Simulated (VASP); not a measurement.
# RbY2 (P6/mmm) in VASP: relaxation of cell and atoms with PBE

Aim: the relaxation of cell and atoms of RbY2 with PBE.

All numbers are computed with VASP 6.6.1; they aren't measurements. Logs are shortened: lines on timing, memory, paths and dates and some standing lists are left out, and cuts for length are marked.

### 1 The cell of the first run

Symmetry: P6/mmm, No. 191, hexagonal system. The conventional cell has a = 6.423 Å, b = 6.423 Å, c = 3.438 Å, α = 90.00°, β = 90.00°, γ = 120.00°. Rb (site symmetry 6/mmm) has 2 Rb at 3.44 Å and 12 Y at 4.09 Å within 4.5 Å. Y (site symmetry -6m2) has 5 Y at 3.44 to 3.71 Å and 6 Rb at 4.09 Å within 4.5 Å.

### 2 Relaxation of cell and atoms, PBE

Contents of INCAR:

```
ALGO     = Fast           # electronic algorithm
EDIFF    = 1E-7           # SCF threshold, eV
EDIFFG   = -0.01          # ionic threshold
ENCUT    = 600            # plane-wave cutoff, eV
GGA      = PE             # functional
IBRION   = 2              # ionic algorithm
ISIF     = 3              # what is computed and relaxed
ISMEAR   = 0              # smearing method
LASPH    = T              # aspherical terms in the spheres
LCHARG   = F              # write CHGCAR
LREAL    = F              # projectors in reciprocal space
LWAVE    = F              # write WAVECAR
NELM     = 80             # most SCF steps
NSW      = 100            # ionic steps
PREC     = Accurate       # precision mode
SIGMA    = 0.1            # smearing width, eV
```

Contents of KPOINTS:

```
k-points
0
Gamma
  12 12 14
```

Contents of POSCAR:

```
RbY2
1.0
    6.4234133101      0.0000000000      0.0000000000
   -3.2117066550      5.5628391055      0.0000000000
    0.0000000000      0.0000000000      3.4381489408
Rb Y
1 2
Direct
    0.0000000000      0.0000000000      0.0000000000
    0.3333333333      0.6666666667      0.5000000000
    0.6666666667      0.3333333333      0.5000000000
```

Potentials or basis: VASP PAW PBE potentials, release 64 (Rb_sv, Y_sv).

Command:

```bash
$ cat potpaw_PBE.64/Rb_sv/POTCAR potpaw_PBE.64/Y_sv/POTCAR > POTCAR
$ mpirun -np 1 vasp_std > vasp.out
```

OUTCAR:

```text
EDIFF = 1E-7
   EDIFFG = -0.01
   ENCUT = 600
   GGA = PE
   IBRION = 2
   ISIF = 3
   ISMEAR = 0
   LASPH = T
   LREAL = F
   NELM = 80
   NSW = 100
   PREC = Accurate

 ion  position               nearest neighbor table
   1  0.000  0.000  0.000-   2 4.09   3 4.09   2 4.09   3 4.09   2 4.09   2 4.09   3 4.09   3 4.09
                             3 4.09   3 4.09   2 4.09   2 4.09
   2  0.333  0.667  0.500-   3 3.71   3 3.71   3 3.71   1 4.09   1 4.09   1 4.09   1 4.09   1 4.09
                             1 4.09
   3  0.667  0.333  0.500-   2 3.71   2 3.71   2 3.71   1 4.09   1 4.09   1 4.09   1 4.09   1 4.09
                             1 4.09

  LATTYP: Found a hexagonal cell.
 ALAT       =     6.4234133101
 C/A-ratio  =     0.5352526414

  Lattice vectors:

 A1 = (   6.4234133101,   0.0000000000,   0.0000000000)
 A2 = (  -3.2117066550,   5.5628391055,   0.0000000000)
 A3 = (   0.0000000000,   0.0000000000,   3.4381489408)

Analysis of symmetry for initial positions (statically):
=====================================================================
 Subroutine PRICEL returns:
 Original cell was already a primitive cell.

 Routine SETGRP: Setting up the symmetry group for a
 hexagonal supercell.

 Subroutine GETGRP returns: Found 24 space group operations
 (whereof 24 operations were pure point group operations)
 out of a pool of 24 trial point group operations.

The static configuration has the point symmetry D_6h.

Analysis of symmetry for dynamics (positions and initial velocities):
=====================================================================
 Subroutine PRICEL returns:
 Original cell was already a primitive cell.

 Routine SETGRP: Setting up the symmetry group for a
 hexagonal supercell.

 Subroutine GETGRP returns: Found 24 space group operations
 (whereof 24 operations were pure point group operations)
 out of a pool of 24 trial point group operations.

The dynamic configuration has the point symmetry D_6h.

 Subroutine INISYM returns: Found 24 space group operations
 (whereof 24 operations are pure point group operations),
 and found     1 'primitive' translations

----------------------------------------------------------------------------------------

                                     Primitive cell

  volume of cell :     122.8534

  direct lattice vectors                    reciprocal lattice vectors
     6.423413310  0.000000000  0.000000000     0.155680470  0.089882161  0.000000000
    -3.211706655  5.562839106  0.000000000     0.000000000  0.179764322  0.000000000
     0.000000000  0.000000000  3.438148941     0.000000000  0.000000000  0.290854183

  length of vectors
     6.423413310  6.423413310  3.438148941     0.179764322  0.179764322  0.290854183

  position of ions in fractional coordinates (direct lattice)
     0.000000000  0.000000000  0.000000000
     0.333333333  0.666666667  0.500000000
     0.666666667  0.333333333  0.500000000

  ion indices of the primitive-cell ions
   primitive index   ion index
                 1           1
                 2           2
                 3           3

----------------------------------------------------------------------------------------

 KPOINTS: k-points

Automatic generation of k-mesh.
 Grid dimensions read from file:
 generate k-points for:   12   12   14

 Generating k-lattice:

  Cartesian coordinates                     Fractional coordinates (reciprocal lattice)
     0.012973372  0.007490180  0.000000000     0.083333333  0.000000000  0.000000000
     0.000000000  0.014980360  0.000000000     0.000000000  0.083333333  0.000000000
     0.000000000  0.000000000  0.020775299     0.000000000  0.000000000  0.071428571

  Length of vectors
     0.014980360  0.014980360  0.020775299

  Shift w.r.t. Gamma in fractional coordinates (k-lattice)
     0.000000000  0.000000000  0.000000000

 Subroutine IBZKPT returns following result:
 ===========================================

 Found    152 irreducible k-points:

 Following reciprocal coordinates:
            Coordinates               Weight
  0.000000  0.000000  0.000000      1.000000
  0.083333 -0.000000  0.000000      6.000000
  0.166667 -0.000000  0.000000      6.000000
  0.250000  0.000000  0.000000      6.000000
  0.333333 -0.000000  0.000000      6.000000
  0.416667  0.000000  0.000000      6.000000
[... 16 lines left out ...]
  0.250000  0.000000  0.071429     12.000000
  0.333333 -0.000000  0.071429     12.000000
 [... further k-points ...]
   k-points           NKPTS =    152   k-points in BZ     NKDIM =    152   number of bands    NBANDS=     19
   number of dos      NEDOS =    301   number of ions     NIONS =      3
   total plane-waves  NPLWV =  81648
   dimension x,y,z NGX =    54 NGY =   54 NGZ =   28
   dimension x,y,z NGXF=   108 NGYF=  108 NGZF=   56
   ions per type =               1   2
   NGX,Y,Z   is equivalent  to a cutoff of  13.98, 13.98, 13.54 a.u.
   NGXF,Y,Z  is equivalent  to a cutoff of  27.95, 27.95, 27.08 a.u.
 SYSTEM =  unknown system
   PREC   = accura    normal or accurate (medium, high low for compatibility)
   ISTART =      0    job   : 0-new  1-cont  2-samecut
   ICHARG =      2    charge: 1-file 2-atom 10-const
   ISPIN  =      1    spin polarized calculation?
   LNONCOLLINEAR =      F non collinear calculations
   LSORBIT =      F    spin-orbit coupling
   LASPH  =      T    aspherical Exc in radial PAW
   ENCUT  =  600.0 eV  44.10 Ry    6.64 a.u.  12.83 12.83  6.87*2*pi/ulx,y,z
   NELM   =     80;   NELMIN=  2; NELMDL= -5     # of ELM steps
   EDIFF  = 0.1E-06   stopping-criterion for ELM
   LREAL  =      F    real-space projection
   EDIFFG = -.1E-01   stopping-criterion for IOM
   NSW    =    100    number of steps for IOM
   IBRION =      2    ionic relax: 0-MD 1-quasi-New 2-CG
   NFREE  =      1    steps in history (QN), initial steepest desc. (CG)
   ISIF   =      3    stress and relaxation
   ISYM   =      2    0-nonsym 1-usesym 2-fastsym
   POTIM  = 0.5000    time-step for ionic-motion
   TEBEG  =    0.0;   TEEND  =   0.0 temperature during run
   PSTRESS=    0.0 pullay stress
   NELECT =      31.0000    total number of electrons
   NUPDOWN=      -1.0000    fix difference up-down
   EMIN   =  10.00;   EMAX   =-10.00  energy-range for DOS
   EFERMI =   0.00;   METHOD = LEGACY
   ISMEAR =     0;   SIGMA  =   0.10  broadening in eV -4-tet -1-fermi 0-gaus
   EFERMI_NEDOS =   21; number of points for ismear=-14 and -15
   IALGO  =     68    algorithm
   IMIX   =      4    mixing-type and parameters
     AMIX     =   0.40;   BMIX     =  1.00
     AMIX_MAG =   1.60;   BMIX_MAG =  1.00
  volume/ion in A,a.u.               =      40.95       276.35
  Fermi-wavevector in a.u.,A,eV,Ry     =   1.034506  1.954933 14.560993  1.070203
  Thomas-Fermi vector in A             =   2.168805
   LORBIT       =      0    0 simple, 1 ext, 2 COOP (PROOUT), +10 PAW based schemes
   GGA     = PE    functional components
   LHFCALC =     F    Hartree Fock is set to
   AEXX    =    0.0000 exact exchange contribution
   IVDW    =     0    specifies the selected vdW correction
   LEPSILON=     F    determine dielectric tensor
   LRPA    =     F    only Hartree local field effects (RPA)
 conjugate gradient relaxation of ions
 non-spin polarized calculation
 RMM-DIIS sequential band-by-band and
 Gauss-broadening in eV      SIGMA  =   0.10
  energy-cutoff  :      600.00
  volume of cell :      122.85
 maximum number of plane-waves:      4136
 NGX is ok and might be reduce to    54

--------------------------------------- Ionic step        1  -------------------------------------------

 number of electron      30.9999999 magnetization

 Free energy of the ion-electron system (eV)
  ---------------------------------------------------
  ext. energy  EPLUGINS =         0.00000000
  ---------------------------------------------------
  free energy    TOTEN  =       -11.64641238 eV

  energy without entropy =      -11.60222115  energy(sigma->0) =      -11.62431676

------------------------ aborting loop because EDIFF is reached ----------------------------------------

  FORCE on cell =-STRESS in cart. coord.  units (eV):
  Direction    XX          YY          ZZ          XY          YZ          ZX
  --------------------------------------------------------------------------------------
  -------------------------------------------------------------------------------------
  Total        0.1217964      0.1217964      0.1255520      0.0000000      0.0000000     -0.0000000
  in kB        1.5883927      1.5883927      1.6373707      0.0000000      0.0000000     -0.0000000
  external PRESSURE =       1.6047187 kB  Pullay stress =       0.0000000 kB

 VOLUME and BASIS-vectors are now :
 -----------------------------------------------------------------------------
  energy-cutoff  :      600.00
  volume of cell :      122.85
      direct lattice vectors                 reciprocal lattice vectors
     6.423413310  0.000000000  0.000000000     0.155680470  0.089882161  0.000000000
    -3.211706655  5.562839106  0.000000000     0.000000000  0.179764322  0.000000000
     0.000000000  0.000000000  3.438148941     0.000000000  0.000000000  0.290854183

 POSITION                                       TOTAL-FORCE (eV/Angst)
 -----------------------------------------------------------------------------------
      0.00000      0.00000      0.00000         0.000000      0.000000      0.000000
     -0.00000      3.70856      1.71907        -0.000000      0.000000      0.000000
      3.21171      1.85428      1.71907         0.000000      0.000000      0.000000
 -----------------------------------------------------------------------------------
    total drift:                               -0.000000      0.000000     -0.000000

  FREE ENERGIE OF THE ION-ELECTRON SYSTEM (eV)
  ---------------------------------------------------
  free  energy   TOTEN  =       -11.6464123778 eV

  energy  without entropy=      -11.6022211483  energy(sigma->0) =      -11.62431676

--------------------------------------- Ionic step        2  -------------------------------------------

 number of electron      30.9999999 magnetization

 Free energy of the ion-electron system (eV)
  ---------------------------------------------------
  ext. energy  EPLUGINS =         0.00000000
  ---------------------------------------------------
  free energy    TOTEN  =       -11.64683976 eV

  energy without entropy =      -11.60258593  energy(sigma->0) =      -11.62471285

 E-fermi :   2.0121     XC(G=0):  -8.3162

 val. band max:        2.0119745728   @ k =   0.3333   0.0833   0.1429
 cond. band min:       2.0204126965   @ k =   0.1667  -0.0000   0.4286
 fundamental gap:      0.0084381238
 Fermi energy:         2.0121383201

 k-point     1 :       0.0000    0.0000    0.0000
  band No.  band energies     occupation
      1     -41.4873      2.00000
      2     -41.4676      2.00000
      3     -25.8126      2.00000
      4     -21.5072      2.00000
      5     -21.5072      2.00000
      6     -21.3715      2.00000
[... 11 lines left out ...]
     18       2.3643      0.00000
     19       2.3643      0.00000

 k-point     2 :       0.0833   -0.0000    0.0000
  band No.  band energies     occupation
      1     -41.4870      2.00000
      2     -41.4679      2.00000
      3     -25.8127      2.00000
      4     -21.5080      2.00000
      5     -21.5055      2.00000
      6     -21.3731      2.00000
[... 476 lines left out ...]
 k-point    24 :       0.3333   -0.0000    0.0714
  band No.  band energies     occupation
      1     -41.4815      2.00000
      2     -41.4701      2.00000
      3     -25.8061      2.00000
      4     -21.5132      2.00000
      5     -21.4817      2.00000
      6     -21.3926      2.00000
[... 11 lines left out ...]
     18       2.2885      0.00009
     19       2.7246      0.00000

 [... further k-points ...]

------------------------ aborting loop because EDIFF is reached ----------------------------------------

  FORCE on cell =-STRESS in cart. coord.  units (eV):
  Direction    XX          YY          ZZ          XY          YZ          ZX
  --------------------------------------------------------------------------------------
  -------------------------------------------------------------------------------------
  Total        0.0284226      0.0284226      0.0128790      0.0000000      0.0000000     -0.0000000
  in kB        0.3684787      0.3684787      0.1669671      0.0000000      0.0000000     -0.0000000
  external PRESSURE =       0.3013081 kB  Pullay stress =       0.0000000 kB

 VOLUME and BASIS-vectors are now :
 -----------------------------------------------------------------------------
  energy-cutoff  :      600.00
  volume of cell :      123.58
      direct lattice vectors                 reciprocal lattice vectors
     6.435994165  0.000000000 -0.000000000     0.155376151  0.089706462 -0.000000000
    -3.217997083  5.573734446 -0.000000000    -0.000000000  0.179412925 -0.000000000
    -0.000000000  0.000000000  3.445090517     0.000000000  0.000000000  0.290268135

 POSITION                                       TOTAL-FORCE (eV/Angst)
 -----------------------------------------------------------------------------------
      0.00000      0.00000     -0.00000        -0.000000     -0.000000     -0.000000
     -0.00000      3.71582      1.72255        -0.000000      0.000000      0.000000
      3.21800      1.85791      1.72255         0.000000     -0.000000      0.000000
 -----------------------------------------------------------------------------------
    total drift:                                0.000000      0.000000      0.000000

  FREE ENERGIE OF THE ION-ELECTRON SYSTEM (eV)
  ---------------------------------------------------
  free  energy   TOTEN  =       -11.6468397618 eV

  energy  without entropy=      -11.6025859343  energy(sigma->0) =      -11.62471285

 reached required accuracy - stopping structural energy minimisation
```

Wall time 89 min (1 thread of Intel Xeon 8259CL, shared host); peak memory 0.66 GiB.

What came out:

| Item | Value |
| --- | --- |
| Free energy | -11.6468 eV |
| Relaxed volume | 41.19 Å³/atom |
| Relaxed cell | a = 6.436 Å, b = 6.436 Å, c = 3.445 Å, α = 90.00°, β = 90.00°, γ = 120.00° |
| Space group after relaxing (to 0.1 Å) | P6/mmm (No. 191) |
| Energy gained by relaxing | 0.1 meV/atom |
| Ionic steps | 2 |
| Pressure after relaxing | 0.0 GPa |
| Band gap on the k mesh | zero (an odd number of electrons rules out a gap without spin polarisation) |

The path:
```tsv
step	energy change (eV)	largest force (eV/Å)	pressure (GPa)	volume (Å³)
1	0.0000	0.0000	0.16	122.85
2	-0.0004	0.0000	0.03	123.58
```

Final structure:
```xyz
3
Lattice="6.4360 0.0000 0.0000 -3.2180 5.5737 0.0000 0.0000 0.0000 3.4451" Properties=species:S:1:pos:R:3 pbc="T T T"
Rb    0.0000    0.0000    0.0000
Y     0.0000    3.7158    1.7225
Y     3.2180    1.8579    1.7225
```
